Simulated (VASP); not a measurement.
# OsPd4 (Pm-3m) in VASP: relaxation of cell and atoms with PBE

Aim: the relaxation of cell and atoms of OsPd4 with PBE.

Program: VASP 6.6.1. These are calculated values, not measurements. Logs are shortened: lines on timing, memory, paths and dates and some standing lists are left out, and cuts for length are marked.

## 1. The cell of the first run

It takes space group Pm-3m (No. 221, cubic). The conventional cell has a = 4.692 Å, b = 4.692 Å, c = 4.692 Å, α = 90.00°, β = 90.00°, γ = 90.00°. Within 3.1 Å of Pd (site symmetry 4/mmm) lie 2 Pd at 2.35 Å. Pd (site symmetry m-3m) has 6 Pd at 2.35 Å within 3.1 Å. Within 4.4 Å of Os (site symmetry m-3m) lie 20 Pd at 3.32 to 4.06 Å.

The cell was generated, and may not be a known phase.

## 2. Relaxation of cell and atoms, PBE, collinear spin

Contents of INCAR:

```
PREC     = Accurate       # precision mode
ENCUT    = 600            # plane-wave cutoff, eV
EDIFF    = 1E-7           # SCF threshold, eV
ISMEAR   = 0              # smearing method
SIGMA    = 0.1            # smearing width, eV
LREAL    = False          # projectors in reciprocal space
LASPH    = True           # aspherical terms in the spheres
NELM     = 200            # most SCF steps
ALGO     = Normal         # electronic algorithm
ISIF     = 3              # what is computed and relaxed
LWAVE    = False          # write WAVECAR
LCHARG   = False          # write CHGCAR
ISPIN    = 2              # spin polarisation
MAGMOM   = 0.21 0.21 0.21 0.17 3.01 # initial moments
LORBIT   = 11             # projections on sites
LMAXMIX  = 4              # l up to which the mixer works
GGA      = PE             # functional
IBRION   = 2              # ionic algorithm
NSW      = 100            # ionic steps
EDIFFG   = -0.01          # ionic threshold
GGA_COMPAT= False        
NELMIN   = 4
```

Contents of KPOINTS:

```
Automatic mesh
0
Gamma
  8 8 8
```

Contents of POSCAR:

```
OsPd4
1.0
    4.6923253278      0.0000000000      0.0000000000
    0.0000000000      4.6923253278      0.0000000000
    0.0000000000      0.0000000000      4.6923253278
Pd Os
4 1
Direct
    0.0000000000      0.5000000000      0.5000000000
    0.5000000000      0.0000000000      0.5000000000
    0.5000000000      0.5000000000      0.0000000000
    0.5000000000      0.5000000000      0.5000000000
    0.0000000000      0.0000000000      0.0000000000
```

Potentials or basis: VASP PAW PBE potentials, release 64 (Pd, Os).

On the command line:

```sh
cat potpaw_PBE.64/Pd/POTCAR potpaw_PBE.64/Os/POTCAR > POTCAR
mpirun -np 1 vasp_std > vasp.out
```

OUTCAR:

```text
PREC = Accurate
   ENCUT = 600
   EDIFF = 1E-7
   ISMEAR = 0
   LREAL = False
   LASPH = True
   NELM = 200
   ISIF = 3
   ISPIN = 2
   LORBIT = 11
   GGA = PE
   IBRION = 2
   NSW = 100
   EDIFFG = -0.01
   NELMIN = 4

 ion  position               nearest neighbor table
   1  0.000  0.500  0.500-   4 2.35   4 2.35   2 3.32   5 3.32   3 3.32   5 3.32   2 3.32   5 3.32
                             5 3.32   2 3.32   3 3.32   3 3.32   3 3.32   2 3.32
   2  0.500  0.000  0.500-   4 2.35   4 2.35   1 3.32   5 3.32   3 3.32   5 3.32   1 3.32   3 3.32
                             3 3.32   3 3.32   1 3.32   5 3.32   5 3.32   1 3.32
   3  0.500  0.500  0.000-   4 2.35   4 2.35   1 3.32   5 3.32   1 3.32   2 3.32   2 3.32   2 3.32
                             5 3.32   2 3.32   1 3.32   5 3.32   1 3.32   5 3.32
   4  0.500  0.500  0.500-   1 2.35   2 2.35   3 2.35   3 2.35   2 2.35   1 2.35
   5  0.000  0.000  0.000-   1 3.32   2 3.32   3 3.32   1 3.32   2 3.32   1 3.32   3 3.32   1 3.32
                             2 3.32   3 3.32   2 3.32   3 3.32

  LATTYP: Found a simple cubic cell.
 ALAT       =     4.6923253278

  Lattice vectors:

 A1 = (   4.6923253278,   0.0000000000,   0.0000000000)
 A2 = (   0.0000000000,   4.6923253278,   0.0000000000)
 A3 = (   0.0000000000,   0.0000000000,   4.6923253278)

Analysis of symmetry for initial positions (statically):
=====================================================================
 Subroutine PRICEL returns:
 Original cell was already a primitive cell.

 Routine SETGRP: Setting up the symmetry group for a
 simple cubic supercell.

 Subroutine GETGRP returns: Found 48 space group operations
 (whereof 48 operations were pure point group operations)
 out of a pool of 48 trial point group operations.

The static configuration has the point symmetry O_h .

Analysis of symmetry for dynamics (positions and initial velocities):
=====================================================================
 Subroutine PRICEL returns:
 Original cell was already a primitive cell.

 Routine SETGRP: Setting up the symmetry group for a
 simple cubic supercell.

 Subroutine GETGRP returns: Found 48 space group operations
 (whereof 48 operations were pure point group operations)
 out of a pool of 48 trial point group operations.

The dynamic configuration has the point symmetry O_h .

Analysis of structural, dynamic, and magnetic symmetry:
=====================================================================
 Subroutine PRICEL returns:
 Original cell was already a primitive cell.

 Routine SETGRP: Setting up the symmetry group for a
 simple cubic supercell.
[... 131 lines left out ...]
     AMIX_MAG =   1.60;   BMIX_MAG =  1.00
  volume/ion in A,a.u.               =      20.66       139.44
  Fermi-wavevector in a.u.,A,eV,Ry     =   1.267945  2.396069 21.873881  1.607685
  Thomas-Fermi vector in A             =   2.401066
   LORBIT       =     11    0 simple, 1 ext, 2 COOP (PROOUT), +10 PAW based schemes
   GGA     = PE    functional components
   LHFCALC =     F    Hartree Fock is set to
   AEXX    =    0.0000 exact exchange contribution
   IVDW    =     0    specifies the selected vdW correction
   LEPSILON=     F    determine dielectric tensor
   LRPA    =     F    only Hartree local field effects (RPA)
 conjugate gradient relaxation of ions
 spin polarized calculation
 Gauss-broadening in eV      SIGMA  =   0.10
  energy-cutoff  :      600.00
  volume of cell :      103.32
 maximum number of plane-waves:      3478
 NGX is ok and might be reduce to    40

--------------------------------------- Ionic step        1  -------------------------------------------

 number of electron      48.0000009 magnetization       3.3285690

 Free energy of the ion-electron system (eV)
  ---------------------------------------------------
  ext. energy  EPLUGINS =         0.00000000
  ---------------------------------------------------
  free energy    TOTEN  =       -22.75941280 eV

  energy without entropy =      -22.71523349  energy(sigma->0) =      -22.73732314

------------------------ aborting loop because EDIFF is reached ----------------------------------------

  FORCE on cell =-STRESS in cart. coord.  units (eV):
  Direction    XX          YY          ZZ          XY          YZ          ZX
  --------------------------------------------------------------------------------------
  -------------------------------------------------------------------------------------
  Total        1.5144088      1.5144088      1.5144088     -0.0000000      0.0000000     -0.0000000
  in kB       23.4849353     23.4849353     23.4849353     -0.0000000      0.0000000     -0.0000000
  external PRESSURE =      23.4849353 kB  Pullay stress =       0.0000000 kB
[... 65 lines left out ...]
--------------------------------------- Ionic step        3  -------------------------------------------

 number of electron      47.9999988 magnetization       3.3931929

 Free energy of the ion-electron system (eV)
  ---------------------------------------------------
  ext. energy  EPLUGINS =         0.00000000
  ---------------------------------------------------
  free energy    TOTEN  =       -22.77816473 eV

  energy without entropy =      -22.73292857  energy(sigma->0) =      -22.75554665

 E-fermi :   5.2613     XC(G=0): -11.0227

 val. band max:        5.2593309861   @ k =   0.3750   0.1250   0.1250
 cond. band min:       5.2624976715   @ k =   0.5000   0.5000   0.0000
 fundamental gap:      0.0031666854
 Fermi energy:         5.2613074623

 spin component 1

 k-point     1 :       0.0000    0.0000    0.0000
  band No.  band energies     occupation
      1      -0.8031      1.00000
      2      -0.3431      1.00000
      3      -0.3431      1.00000
      4       0.1916      1.00000
      5       0.1916      1.00000
      6       0.1916      1.00000
[... 781 lines left out ...]
     29       6.4253      0.00000
     30      10.1863      0.00000

 [... further k-points ...]

 spin component 2

 k-point     1 :       0.0000    0.0000    0.0000
  band No.  band energies     occupation
      1      -0.6664      1.00000
      2      -0.2982      1.00000
      3      -0.2982      1.00000
      4       0.2787      1.00000
      5       0.2787      1.00000
      6       0.2787      1.00000
[... 815 lines left out ...]
  FREE ENERGIE OF THE ION-ELECTRON SYSTEM (eV)
  ---------------------------------------------------
  free  energy   TOTEN  =       -22.7781647347 eV

  energy  without entropy=      -22.7329285709  energy(sigma->0) =      -22.75554665

 reached required accuracy - stopping structural energy minimisation

 total charge

# of ion       s       p       d       tot
------------------------------------------
    1        0.404   0.312   8.543   9.259
    2        0.404   0.312   8.543   9.259
    3        0.404   0.312   8.543   9.259
    4        0.701   0.562   8.687   9.950
    5        0.468   0.144   5.616   6.229
--------------------------------------------------
tot          2.381   1.643  39.932  43.955

 magnetization (x)

# of ion       s       p       d       tot
------------------------------------------
    1       -0.024  -0.002   0.156   0.130
    2       -0.024  -0.002   0.156   0.130
    3       -0.024  -0.002   0.156   0.130
    4        0.004  -0.007   0.094   0.091
    5        0.073   0.018   2.665   2.756
--------------------------------------------------
tot          0.006   0.004   3.227   3.238
```

OSZICAR:

```text
N       E                     dE             d eps       ncg     rms          rms(c)
DAV:   1     0.330879980755E+03    0.33088E+03   -0.25260E+04  4208   0.166E+03
DAV:   2    -0.924601933427E+01   -0.34013E+03   -0.32195E+03  4452   0.370E+02
[... 40 lines left out ...]
DAV:   7    -0.227781284646E+02   -0.86922E-04   -0.75790E-04  5004   0.166E-01    0.684E-02
DAV:   8    -0.227781589853E+02   -0.30521E-04   -0.55423E-05  4696   0.579E-02    0.289E-02
DAV:   9    -0.227781641187E+02   -0.51334E-05   -0.44178E-05  5758   0.429E-02    0.198E-02
DAV:  10    -0.227781650525E+02   -0.93382E-06   -0.74485E-06  4448   0.247E-02    0.781E-03
DAV:  11    -0.227781649331E+02    0.11940E-06   -0.27398E-06  5656   0.985E-03    0.461E-03
DAV:  12    -0.227781647387E+02    0.19436E-06   -0.63638E-07  3642   0.614E-03    0.162E-03
DAV:  13    -0.227781647347E+02    0.40786E-08   -0.60737E-08  2136   0.251E-03
   3 F= -.22778165E+02 E0= -.22755547E+02  d E =-.187519E-01  mag=     3.3931
```

It took 12 min on 1 thread of Intel Xeon Platinum 8488C (Sapphire Rapids), shared host; peak memory 0.42 GiB.

Results:

```
Free energy                                           : -22.7782 eV
Relaxed volume                                        : 21.19 Å³/atom
Relaxed cell                                          : a = 4.732 Å, b = 4.732 Å, c = 4.732 Å, α = 90.00°, β = 90.00°, γ = 90.00°
Space group after relaxing (to 0.1 Å)                 : Pm-3m (No. 221)
Energy gained by relaxing                             : 3.8 meV/atom
Ionic steps                                           : 3
Pressure after relaxing                               : 0.0 GPa
Net moment                                            : 3.39 μB per cell
Site moments                                          : Pd +0.13, +0.09 (each value once); Os +2.76 μB
Valence electrons inside the program's atomic spheres : Pd 9.26, 9.95 (each value once); Os 6.23
```

The path:
```csv
step,energy change (eV),largest force (eV/Å),pressure (GPa),volume (Å³)
1,0.0000,0.0000,2.35,103.32
2,-0.0092,0.0000,-1.53,107.91
3,-0.0188,0.0000,0.00,105.95
```

Final structure:
```xyz
5
Lattice="4.7319 0.0000 0.0000 0.0000 4.7319 0.0000 0.0000 0.0000 4.7319" Properties=species:S:1:pos:R:3 pbc="T T T"
Pd    0.0000    2.3659    2.3659
Pd    2.3659    0.0000    2.3659
Pd    2.3659    2.3659    0.0000
Pd    2.3659    2.3659    2.3659
Os    0.0000    0.0000    0.0000
```

Levels at points of the mesh, in eV from the Fermi level:
Spin up:
| k point | band 23 | band 24 | band 25 | band 26 | band 27 | band 28 | band 29 | band 30 |
| --- | --- | --- | --- | --- | --- | --- | --- | --- |
| (0.00, 0.00, 0.00) | 0.06 | 0.06 | 0.85 | 0.85 | 1.61 | 1.61 | 1.61 | 3.46 |
| (0.50, 0.00, 0.00) | -0.52 | -0.39 | -0.39 | 0.01 | 0.53 | 3.87 | 4.74 | 4.74 |
| (0.50, 0.50, 0.00) | -1.35 | -0.38 | -0.38 | 0.00 | 0.00 | 0.00 | 0.75 | 6.52 |
| (0.50, 0.50, 0.50) | -1.14 | -0.92 | -0.84 | -0.84 | 1.42 | 1.43 | 1.43 | 1.43 |
Spin down:
| k point | band 18 | band 19 | band 20 | band 21 | band 22 | band 23 | band 24 | band 25 | band 26 | band 27 |
| --- | --- | --- | --- | --- | --- | --- | --- | --- | --- | --- |
| (0.00, 0.00, 0.00) | 0.03 | 0.07 | 0.07 | 0.07 | 0.73 | 0.73 | 0.73 | 1.32 | 1.32 | 1.70 |
| (0.50, 0.00, 0.00) | -1.07 | -0.29 | -0.29 | -0.28 | -0.28 | 0.12 | 0.30 | 0.38 | 0.57 | 0.66 |
| (0.50, 0.50, 0.00) | -1.30 | -1.02 | -0.79 | -0.37 | -0.37 | -0.09 | -0.09 | 0.12 | 0.12 | 0.44 |
| (0.50, 0.50, 0.50) | -1.03 | -1.03 | -1.03 | -0.94 | -0.19 | -0.19 | -0.19 | 0.79 | 0.79 | 1.67 |

Caveat: spin-orbit coupling is left out, which moves the levels of the heavy elements.
